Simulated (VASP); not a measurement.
Write the native input for VASP 6.6.1 that does the following.

```yaml
Task: relaxation of cell and atoms
Functional: PBE
Dispersion: D3(BJ)
Potentials_or_basis: VASP PAW PBE potentials, release 64 (C, N)
Cutoff: 600 eV
k_mesh: 6 × 6 × 6
Occupations: gaussian, width 0.1 eV
Spin: no spin polarisation
Dipole_correction: no
Further_INCAR_settings: ALGO = Normal; EDIFF = 1e-07; IBRION = 2; EDIFFG = -0.04; NSW = 90; ISIF = 3
```

The structure of C4N lies in POSCAR:

```
C4N
1.0
    3.3104450885      0.0000000000      0.0000000000
    0.0000000000      3.3104450885      0.0000000000
    0.0000000000      0.0000000000      3.3104450885
C N
4 1
Direct
    0.0000000000      0.5000000000      0.5000000000
    0.5000000000      0.5000000000      0.0000000000
    0.5000000000      0.0000000000      0.5000000000
    0.0000000000      0.0000000000      0.0000000000
    0.5000000000      0.5000000000      0.5000000000
```

The cell was generated, and may not be a known phase.

One way to write it, as run:

INCAR

```
SYSTEM = C4N
PREC = Accurate ; ENCUT = 600
EDIFF = 1E-7 ; ISMEAR = 0
SIGMA = 0.1 ; LREAL = .False.
LASPH = .True. ; NELM = 120
ALGO = Normal ; ISIF = 3
LWAVE = .False. ; LCHARG = .False.
GGA = PE ; IVDW = 12
IBRION = 2 ; NSW = 90
EDIFFG = -0.04 ; GGA_COMPAT = .False.
NELMIN = 4
```

KPOINTS

```
Automatic mesh
0
Gamma
  6 6 6
  0 0 0
```

Potentials or basis: VASP PAW PBE potentials, release 64 (C, N).

Command:

```sh
$ cat potpaw_PBE.64/C/POTCAR potpaw_PBE.64/N/POTCAR > POTCAR
$ mpirun -np 1 vasp_std > vasp.out
```

Results of the run:

```json
{"Relaxed volume": "7.45 Å³/atom", "Relaxed cell": "a = 3.340 Å, b = 3.340 Å, c = 3.340 Å, α = 90.00°, β = 90.00°, γ = 90.00°", "Space group after relaxing (to 0.1 Å)": "Pm-3m (No. 221)", "Energy gained by relaxing": "1.8 meV/atom", "Ionic steps": "2", "Pressure after relaxing": "-0.7 GPa", "Band gap on the k mesh": "zero (an odd number of electrons rules out a gap without spin polarisation)", "Dispersion energy per atom": "-0.212 eV"}
```

Caveat: an odd number of electrons without spin polarisation forces a metal; a magnetic or distorted state may lie lower.

Wall time 33 s on 1 thread of Intel Xeon 8481C, on a shared host, peak memory 0.17 GiB.
